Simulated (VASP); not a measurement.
Set up this calculation in VASP 6.6.1, as the native input.

```yaml
Task: single point
Functional: PBE
Potentials_or_basis: VASP PAW PBE potentials, release 64 (Tc_pv)
Cutoff: 500 eV
k_mesh: 18 × 18 × 10
Occupations: fermi-dirac, width 0.1 eV
Spin: no spin polarisation
Dipole_correction: no
Further_INCAR_settings: ALGO = Normal; EDIFF = 1e-06; NBANDS = 20
```

The structure of Tc lies in POSCAR:

```
Tc
1.0
    2.7348736088      0.0000000000      0.0000000000
   -1.3674368044      2.3684700214      0.0000000000
    0.0000000000      0.0000000000      4.3717078685
Tc
2
Direct
    0.3333333333      0.6666666667      0.2500000000
    0.6666666667      0.3333333333      0.7500000000
```

One way to write it, as run:

INCAR

```
ALGO = Normal
EDIFF = 1E-6
ENCUT = 500
GGA = PE
GGA_COMPAT = F
ISIF = 2
ISMEAR = -1
LASPH = T
LCHARG = F
LREAL = F
LWAVE = F
NBANDS = 20
NELM = 120
PREC = Accurate
SIGMA = 0.1
```

KPOINTS

```
k-points
0
Gamma
  18 18 10
```

Potentials or basis: VASP PAW PBE potentials, release 64 (Tc_pv).

Command:

```console
$ cat potpaw_PBE.64/Tc_pv/POTCAR > POTCAR
$ mpirun -np 1 vasp_std > vasp.out
```

Results of the run:

```
Pressure               : 5.5 GPa
Band gap on the k mesh : zero (bands 13 and 14 overlap by 3.46 eV)
```

Caveat: the cell stands under pressure.

It took 75 s on 1 thread of Intel(R) Xeon(R) Processor (Emerald Rapids), with other jobs on the host, peak memory 0.21 GiB.
